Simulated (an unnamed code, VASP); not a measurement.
## One calculation of Bi2Te3, two programs

```xyz
5
Lattice="2.2241 1.2841 10.6836 -2.2241 1.2841 10.6836 0.0000 -2.5681 10.6836" Properties=species:S:1:pos:R:3 pbc="T T T"
Bi    0.0000    0.0000   12.7376
Bi    0.0000    0.0000   19.3132
Te    0.0000    0.0000    0.0000
Te    0.0000    0.0000    6.9109
Te    0.0000    0.0000   25.1399
```

Alike in both runs: functional PBE; k mesh 9 × 9 × 9; occupations gaussian, width 0.01 eV; no spin polarisation.

The unnamed code relaxed the structure, and its values are those at the end. VASP's run is a single point on that final structure, the one shown.

|  | VASP | unnamed code |
| --- | --- | --- |
| version | VASP 6.6.1 | unnamed code |
| potentials or method | VASP PAW PBE potentials, release 64 (Bi_d, Te) | scalar-relativistic, plane waves, PAW |
| plane-wave cutoff (eV) | 520 | 420 |
| valence electrons in the cell | 48 | 78 |

|  | VASP | unnamed code | unnamed code less VASP |
| --- | --- | --- | --- |
| gap on the k mesh at the Fermi level (eV) | 0.51 | 0.52 | +0.008 |
| least direct gap on the mesh (eV) | 0.51 | 0.52 | +0.008 |
| pressure (GPa) | 0.0 | 0.0 | +0.02 |
| rms of the force components (eV/Å) | 0.005 | 0.000 | -0.0045 |

With one functional, cell and mesh, what is left measures potentials, basis and numerics. VASP's potentials hold 48 valence electrons a cell and the unnamed code's 78, so a difference there can come from the potentials and not from the codes.

Spin-orbit coupling is off throughout.

Time and hardware:

- unnamed code: 194 s of wall time on 4 threads of an Arm Neoverse N1, started by `dft run input.yaml --threads 4 --pin off --max-ram 10240MiB --backend cpu --events-out ev --progress --plain --runs-dir out`.

Each run was timed once on a host shared with other jobs, which can slow it. The unnamed code's time covers its whole relaxation, of 9 steps. The unnamed code was a development build. These times show the scale of the cost.
